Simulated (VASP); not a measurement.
# TiS2 (P-3m1) in VASP: a series of runs

The runs below take TiS2 through single point, with r2SCAN.

Everything below comes from runs of VASP 6.6.1. Logs are shortened: lines on timing, memory, paths and dates and some standing lists are left out, and cuts for length are marked.

**1. The cell of the first run**

It takes space group P-3m1 (No. 164, trigonal). The conventional cell has a = 3.411 Å, b = 3.411 Å, c = 6.074 Å, α = 90.00°, β = 90.00°, γ = 120.00°. Ti (site symmetry -3m) has 6 S at 2.42 Å within 3.2 Å. S (site symmetry 3m) has 3 Ti at 2.42 Å within 3.2 Å.

**2. Single point, r2SCAN (uniaxial z strain +5.8%)**

POSCAR

```
TiS2
1.0
    3.4106015318      0.0000000000      0.0000000000
   -1.7053007659      2.9536675687      0.0000000000
    0.0000000000      0.0000000000      6.0744353407
Ti S
1 2
Direct
    0.0000000000      0.0000000000      0.0000000000
    0.3333333333      0.6666666667      0.2323361297
    0.6666666667      0.3333333333      0.7676638703
```

INCAR.step1

```
PREC = Accurate
ENCUT = 550
ISMEAR = -1
SIGMA = 0.02
LREAL = F
LASPH = T
NELM = 120
NBANDS = 19
GGA = PE
ALGO = Normal
EDIFF = 1E-5
LWAVE = T
LCHARG = F
GGA_COMPAT = F
```

INCAR.step2

```
PREC = Accurate
ENCUT = 550
EDIFF = 1E-6
ISMEAR = -1
SIGMA = 0.02
LREAL = F
LASPH = T
NELM = 120
ALGO = Normal
ISIF = 2
LWAVE = F
LCHARG = T
METAGGA = R2SCAN
LMIXTAU = T
LELF = T
LVHAR = T
NBANDS = 19
ISTART = 1
GGA_COMPAT = F
```

KPOINTS

```
Automatic mesh
0
Gamma
  12 12 4
```

Potentials or basis: VASP PAW PBE potentials, release 64 (Ti_sv, S).

Run with:

```bash
$ cat potpaw_PBE.64/Ti_sv/POTCAR potpaw_PBE.64/S/POTCAR > POTCAR
$ cp INCAR.step1 INCAR
$ mpirun -np 1 vasp_std > vasp.out
$ cp INCAR.step2 INCAR
$ mpirun -np 1 vasp_std > vasp.out
```

OUTCAR:

```text
PREC = Accurate
   ENCUT = 550
   EDIFF = 1E-6
   ISMEAR = -1
   LREAL = F
   LASPH = T
   NELM = 120
   ISIF = 2
   METAGGA = R2SCAN
   ISTART = 1

 ion  position               nearest neighbor table
   1  0.000  0.000  0.000-   2 2.42   3 2.42   2 2.42   3 2.42   3 2.42   2 2.42
   2  0.333  0.667  0.232-   1 2.42   1 2.42   1 2.42
   3  0.667  0.333  0.768-   1 2.42   1 2.42   1 2.42

  LATTYP: Found a hexagonal cell.
 ALAT       =     3.4106015318
 C/A-ratio  =     1.7810451570

  Lattice vectors:

 A1 = (   3.4106015318,   0.0000000000,   0.0000000000)
 A2 = (  -1.7053007659,   2.9536675687,   0.0000000000)
 A3 = (   0.0000000000,   0.0000000000,   6.0744353407)

Analysis of symmetry for initial positions (statically):
=====================================================================
 Subroutine PRICEL returns:
 Original cell was already a primitive cell.

 Routine SETGRP: Setting up the symmetry group for a
 hexagonal supercell.

 Subroutine GETGRP returns: Found 12 space group operations
 (whereof 12 operations were pure point group operations)
 out of a pool of 24 trial point group operations.

The static configuration has the point symmetry D_3d.

Analysis of symmetry for dynamics (positions and initial velocities):
=====================================================================
 Subroutine PRICEL returns:
 Original cell was already a primitive cell.

 Routine SETGRP: Setting up the symmetry group for a
 hexagonal supercell.

 Subroutine GETGRP returns: Found 12 space group operations
 (whereof 12 operations were pure point group operations)
 out of a pool of 24 trial point group operations.

The dynamic configuration has the point symmetry D_3d.

 Subroutine INISYM returns: Found 12 space group operations
 (whereof 12 operations are pure point group operations),
 and found     1 'primitive' translations

----------------------------------------------------------------------------------------

                                     Primitive cell

  volume of cell :      61.1925

  direct lattice vectors                    reciprocal lattice vectors
     3.410601532  0.000000000  0.000000000     0.293203410  0.169281068  0.000000000
    -1.705300766  2.953667569  0.000000000     0.000000000  0.338562136  0.000000000
     0.000000000  0.000000000  6.074435341     0.000000000  0.000000000  0.164624355

  length of vectors
     3.410601532  3.410601532  6.074435341     0.338562136  0.338562136  0.164624355

  position of ions in fractional coordinates (direct lattice)
     0.000000000  0.000000000  0.000000000
     0.333333333  0.666666667  0.232336130
     0.666666667  0.333333333  0.767663870

  ion indices of the primitive-cell ions
   primitive index   ion index
                 1           1
                 2           2
                 3           3

----------------------------------------------------------------------------------------

 KPOINTS: Automatic mesh

Automatic generation of k-mesh.
 Grid dimensions read from file:
 generate k-points for:   12   12    4

 Generating k-lattice:

  Cartesian coordinates                     Fractional coordinates (reciprocal lattice)
     0.024433618  0.014106756  0.000000000     0.083333333  0.000000000  0.000000000
     0.000000000  0.028213511  0.000000000     0.000000000  0.083333333  0.000000000
     0.000000000  0.000000000  0.041156089     0.000000000  0.000000000  0.250000000

  Length of vectors
     0.028213511  0.028213511  0.041156089

  Shift w.r.t. Gamma in fractional coordinates (k-lattice)
     0.000000000  0.000000000  0.000000000

 Subroutine IBZKPT returns following result:
 ===========================================

 Found     69 irreducible k-points:

 Following reciprocal coordinates:
            Coordinates               Weight
  0.000000  0.000000  0.000000      1.000000
  0.083333  0.000000  0.000000      6.000000
  0.166667  0.000000  0.000000      6.000000
  0.250000  0.000000  0.000000      6.000000
  0.333333  0.000000  0.000000      6.000000
  0.416667  0.000000  0.000000      6.000000
[... 16 lines left out ...]
  0.166667  0.000000  0.250000      6.000000
  0.000000  0.166667  0.250000      6.000000
 [... further k-points ...]
   k-points           NKPTS =     69   k-points in BZ     NKDIM =     69   number of bands    NBANDS=     19
   number of dos      NEDOS =    301   number of ions     NIONS =      3
   total plane-waves  NPLWV =  37632
   dimension x,y,z NGX =    28 NGY =   28 NGZ =   48
   dimension x,y,z NGXF=    56 NGYF=   56 NGZF=   96
   ions per type =               1   2
   NGX,Y,Z   is equivalent  to a cutoff of  13.65, 13.65, 13.14 a.u.
   NGXF,Y,Z  is equivalent  to a cutoff of  27.30, 27.30, 26.27 a.u.
 SYSTEM =  unknown system
   PREC   = accura    normal or accurate (medium, high low for compatibility)
   ISTART =      1    job   : 0-new  1-cont  2-samecut
   ICHARG =      0    charge: 1-file 2-atom 10-const
   ISPIN  =      1    spin polarized calculation?
   LNONCOLLINEAR =      F non collinear calculations
   LSORBIT =      F    spin-orbit coupling
   LASPH  =      T    aspherical Exc in radial PAW
   ENCUT  =  550.0 eV  40.42 Ry    6.36 a.u.   6.52  6.52 11.62*2*pi/ulx,y,z
   NELM   =    120;   NELMIN=  2; NELMDL=  0     # of ELM steps
   EDIFF  = 0.1E-05   stopping-criterion for ELM
   LREAL  =      F    real-space projection
   EDIFFG = 0.1E-04   stopping-criterion for IOM
   NSW    =      0    number of steps for IOM
   IBRION =     -1    ionic relax: 0-MD 1-quasi-New 2-CG
   NFREE  =      0    steps in history (QN), initial steepest desc. (CG)
   ISIF   =      2    stress and relaxation
   ISYM   =      2    0-nonsym 1-usesym 2-fastsym
   POTIM  = 0.5000    time-step for ionic-motion
   TEBEG  =    0.0;   TEEND  =   0.0 temperature during run
   PSTRESS=    0.0 pullay stress
   NELECT =      24.0000    total number of electrons
   NUPDOWN=      -1.0000    fix difference up-down
   EMIN   =  10.00;   EMAX   =-10.00  energy-range for DOS
   EFERMI =   0.00;   METHOD = LEGACY
   ISMEAR =    -1;   SIGMA  =   0.02  broadening in eV -4-tet -1-fermi 0-gaus
   EFERMI_NEDOS =   21; number of points for ismear=-14 and -15
   IALGO  =     38    algorithm
   IMIX   =      4    mixing-type and parameters
     AMIX     =   0.40;   BMIX     =  1.00
     AMIX_MAG =   1.60;   BMIX_MAG =  1.00
  volume/ion in A,a.u.               =      20.40       137.65
  Fermi-wavevector in a.u.,A,eV,Ry     =   1.198337  2.264529 19.538133  1.436012
  Thomas-Fermi vector in A             =   2.334229
   LORBIT       =      0    0 simple, 1 ext, 2 COOP (PROOUT), +10 PAW based schemes
   METAGGA = R2SCAN    functional components
   LHFCALC =     F    Hartree Fock is set to
   AEXX    =    0.0000 exact exchange contribution
   IVDW    =     0    specifies the selected vdW correction
   LEPSILON=     F    determine dielectric tensor
   LRPA    =     F    only Hartree local field effects (RPA)
 non-spin polarized calculation
  energy-cutoff  :      550.00
  volume of cell :       61.19
 maximum number of plane-waves:      1829
 NGX is ok and might be reduce to    28

 number of electron      23.9999998 magnetization

 Free energy of the ion-electron system (eV)
  ---------------------------------------------------
  ext. energy  EPLUGINS =         0.00000000
  ---------------------------------------------------
  free energy    TOTEN  =       -33.48744361 eV

  energy without entropy =      -33.48741903  energy(sigma->0) =      -33.48743132

 E-fermi :   4.6533     XC(G=0): -10.2159

 val. band max:        4.5634858404   @ k =   0.0000   0.0000   0.0000
 cond. band min:       4.7468487633   @ k =   0.5000   0.0000   0.5000
 fundamental gap:      0.1833629228
 Fermi energy:         4.6532747631

 k-point     1 :       0.0000    0.0000    0.0000
  band No.  band energies     occupation
      1     -55.5290      2.00000
      2     -30.7058      2.00000
      3     -30.6584      2.00000
      4     -30.6584      2.00000
      5      -9.7052      2.00000
      6      -8.1883      2.00000
[... 11 lines left out ...]
     18      11.4183      0.00000
     19      11.8626      0.00000

 k-point     2 :       0.0833    0.0000    0.0000
  band No.  band energies     occupation
      1     -55.5282      2.00000
      2     -30.7040      2.00000
      3     -30.6673      2.00000
      4     -30.6604      2.00000
      5      -9.6212      2.00000
      6      -8.1677      2.00000
[... 11 lines left out ...]
     18      11.8920      0.00000
     19      12.1737      0.00000

 k-point     3 :       0.1667    0.0000    0.0000
  band No.  band energies     occupation
      1     -55.5260      2.00000
      2     -30.6992      2.00000
      3     -30.6916      2.00000
      4     -30.6659      2.00000
      5      -9.3804      2.00000
      6      -8.1113      2.00000
[... 11 lines left out ...]
     18      12.6274      0.00000
     19      12.8907      0.00000

 k-point     4 :       0.2500    0.0000    0.0000
  band No.  band energies     occupation
      1     -55.5229      2.00000
      2     -30.7251      2.00000
      3     -30.6920      2.00000
      4     -30.6735      2.00000
      5      -9.0195      2.00000
      6      -8.0347      2.00000
[... 11 lines left out ...]
     18      12.6321      0.00000
     19      13.3323      0.00000

 k-point     5 :       0.3333    0.0000    0.0000
  band No.  band energies     occupation
      1     -55.5198      2.00000
      2     -30.7580      2.00000
      3     -30.6852      2.00000
      4     -30.6810      2.00000
      5      -8.6066      2.00000
      6      -7.9622      2.00000
[... 11 lines left out ...]
     18      12.2191      0.00000
     19      12.9170      0.00000

 k-point     6 :       0.4167    0.0000    0.0000
  band No.  band energies     occupation
      1     -55.5176      2.00000
      2     -30.7820      2.00000
      3     -30.6865      2.00000
      4     -30.6802      2.00000
      5      -8.2472      2.00000
      6      -7.9237      2.00000
[... 11 lines left out ...]
     18      11.9418      0.00000
     19      12.2755      0.00000

 k-point     7 :       0.5000    0.0000    0.0000
  band No.  band energies     occupation
      1     -55.5168      2.00000
      2     -30.7907      2.00000
      3     -30.6885      2.00000
      4     -30.6784      2.00000
      5      -8.0809      2.00000
      6      -7.9323      2.00000
[... 11 lines left out ...]
     18      11.8030      0.00000
     19      12.1499      0.00000

 k-point     8 :       0.0833    0.0833    0.0000
  band No.  band energies     occupation
      1     -55.5267      2.00000
      2     -30.7006      2.00000
      3     -30.6836      2.00000
      4     -30.6646      2.00000
      5      -9.4587      2.00000
      6      -8.1291      2.00000
[... 256 lines left out ...]
 k-point    20 :       0.0000    0.0000    0.2500
  band No.  band energies     occupation
      1     -55.5290      2.00000
      2     -30.7058      2.00000
      3     -30.6584      2.00000
      4     -30.6584      2.00000
      5      -9.6264      2.00000
      6      -8.3242      2.00000
[... 11 lines left out ...]
     18      11.4714      0.00000
     19      12.5929      0.00000

 k-point    21 :       0.0833    0.0000    0.2500
  band No.  band energies     occupation
      1     -55.5282      2.00000
      2     -30.7040      2.00000
      3     -30.6673      2.00000
      4     -30.6604      2.00000
      5      -9.5429      2.00000
      6      -8.2992      2.00000
[... 11 lines left out ...]
     18      11.9207      0.00000
     19      12.8587      0.00000

 k-point    22 :       0.0000    0.0833    0.2500
  band No.  band energies     occupation
      1     -55.5282      2.00000
      2     -30.7040      2.00000
      3     -30.6673      2.00000
      4     -30.6604      2.00000
      5      -9.5436      2.00000
      6      -8.2981      2.00000
[... 11 lines left out ...]
     18      11.8827      0.00000
     19      12.9369      0.00000

 k-point    23 :       0.1667    0.0000    0.2500
  band No.  band energies     occupation
      1     -55.5260      2.00000
      2     -30.6992      2.00000
      3     -30.6916      2.00000
      4     -30.6659      2.00000
      5      -9.3028      2.00000
      6      -8.2324      2.00000
[... 11 lines left out ...]
     18      12.7959      0.00000
     19      13.0638      0.00000

 k-point    24 :       0.0000    0.1667    0.2500
  band No.  band energies     occupation
      1     -55.5260      2.00000
      2     -30.6992      2.00000
      3     -30.6916      2.00000
      4     -30.6659      2.00000
      5      -9.3084      2.00000
      6      -8.2233      2.00000
[... 11 lines left out ...]
     18      12.5659      0.00000
     19      13.4653      0.00000

 [... further k-points ...]

------------------------ aborting loop because EDIFF is reached ----------------------------------------

  FORCE on cell =-STRESS in cart. coord.  units (eV):
  Direction    XX          YY          ZZ          XY          YZ          ZX
  --------------------------------------------------------------------------------------
  -------------------------------------------------------------------------------------
  Total        0.2631484      0.2631484     -0.1826835     -0.0000000     -0.0000000      0.0000000
  in kB        6.8898979      6.8898979     -4.7831215     -0.0000000     -0.0000000      0.0000000
  external PRESSURE =       2.9988914 kB  Pullay stress =       0.0000000 kB

 VOLUME and BASIS-vectors are now :
 -----------------------------------------------------------------------------
  energy-cutoff  :      550.00
  volume of cell :       61.19
      direct lattice vectors                 reciprocal lattice vectors
     3.410601532  0.000000000  0.000000000     0.293203410  0.169281068  0.000000000
    -1.705300766  2.953667569  0.000000000     0.000000000  0.338562136  0.000000000
     0.000000000  0.000000000  6.074435341     0.000000000  0.000000000  0.164624355

 POSITION                                       TOTAL-FORCE (eV/Angst)
 -----------------------------------------------------------------------------------
      0.00000      0.00000      0.00000        -0.000000      0.000000      0.000000
     -0.00000      1.96911      1.41131        -0.000000      0.000000     -0.026568
      1.70530      0.98456      4.66312         0.000000     -0.000000      0.026568
 -----------------------------------------------------------------------------------
    total drift:                                0.000000      0.000000     -0.000000

  FREE ENERGIE OF THE ION-ELECTRON SYSTEM (eV)
  ---------------------------------------------------
  free  energy   TOTEN  =       -33.4874436141 eV

  energy  without entropy=      -33.4874190348  energy(sigma->0) =      -33.48743132
```

Run time: 9.2 min. Hardware: 1 thread of Intel Xeon 8259CL, shared host; peak memory 0.22 GiB.

Results:

| Property | Result |
| --- | --- |
| Free energy | -33.4874 eV |
| Pressure | 0.3 GPa |
| Largest force | 0.027 eV/Å |
| Band gap on the k mesh | 0.18 eV (least direct gap 0.64 eV) |

Forces on the atoms (eV/Å):
```
Ti   0.000  0.000  0.000
S    0.000  0.000 -0.027
S    0.000  0.000  0.027
```

Caveat: the cell differs from its parent crystal (uniaxial z strain +5.8%); the PAW data sets were made with another functional, which shifts forces and pressure a little. A k mesh can miss the band edges.

**3. Single point, r2SCAN (biaxial xy strain +5.8%)**

POSCAR

```
TiS2
1.0
    3.6084164206      0.0000000001      0.0000000000
   -1.8042082104      3.1249802877      0.0000000000
    0.0000000000      0.0000000000      5.7387202085
Ti S
1 2
Direct
    0.0000000000      0.0000000000      0.0000000000
    0.3333333333      0.6666666667      0.2313471938
    0.6666666667      0.3333333333      0.7686528062
```

INCAR.step1

```
ALGO = Normal
EDIFF = 1E-5
ENCUT = 550
GGA = PE
GGA_COMPAT = False
ISMEAR = 0
LASPH = True
LCHARG = False
LREAL = False
LWAVE = True
NBANDS = 19
NELM = 120
PREC = Accurate
SIGMA = 0.01
```

INCAR.step2

```
ALGO = Normal
EDIFF = 1E-6
ENCUT = 550
GGA_COMPAT = False
ISIF = 2
ISMEAR = 0
ISTART = 1
LASPH = True
LCHARG = False
LMIXTAU = True
LREAL = False
LWAVE = False
METAGGA = R2SCAN
NBANDS = 19
NELM = 120
PREC = Accurate
SIGMA = 0.01
```

KPOINTS

```
k-points
0
Gamma
  12 12 4
```

Potentials or basis: VASP PAW PBE potentials, release 64 (Ti_sv, S).

Run with:

```bash
$ cat potpaw_PBE.64/Ti_sv/POTCAR potpaw_PBE.64/S/POTCAR > POTCAR
$ cp INCAR.step1 INCAR
$ mpirun -np 1 vasp_std > vasp.out
$ cp INCAR.step2 INCAR
$ mpirun -np 1 vasp_std > vasp.out
```

It took 12 min on 1 thread of Intel Xeon 8259CL, shared host; peak memory 0.22 GiB.

It converged, with:

- Free energy: -33.3250 eV
- Pressure: -5.1 GPa
- Largest force: 0.025 eV/Å
- Band gap on the k mesh: 0.42 eV (least direct gap 0.49 eV)

Forces on the atoms (eV/Å):
```
Ti   0.000  0.000  0.000
S    0.000  0.000 -0.025
S    0.000  0.000  0.025
```

Stress tensor (GPa, compression positive):
```
-7.68  0.00  0.00
 0.00 -7.68  0.00
 0.00  0.00  0.08
```

Levels at points of the mesh, in eV from the valence-band top:
```csv
k point,band 8,band 9,band 10,band 11,band 12,band 13,band 14,band 15,band 16,band 17
"(0.00, 0.00, 0.00)",-3.29,-3.29,-0.36,-0.36,0.00,0.48,0.48,1.34,3.47,3.47
"(0.50, 0.00, 0.00)",-3.56,-2.87,-2.62,-2.26,-1.99,0.55,1.31,1.52,3.45,3.61
"(0.00, 0.00, 0.50)",-3.26,-3.26,-1.83,-0.47,-0.47,0.47,0.47,1.65,3.67,3.67
"(0.50, 0.00, 0.50)",-4.15,-3.00,-2.47,-1.78,-1.20,0.42,1.30,1.51,3.30,3.73
```

Caveat: the cell differs from its parent crystal (biaxial xy strain +5.8%); the stress differs along the axes, from -8 to 0 GPa; the PAW data sets were made with another functional, which shifts forces and pressure a little. A k mesh can miss the band edges.
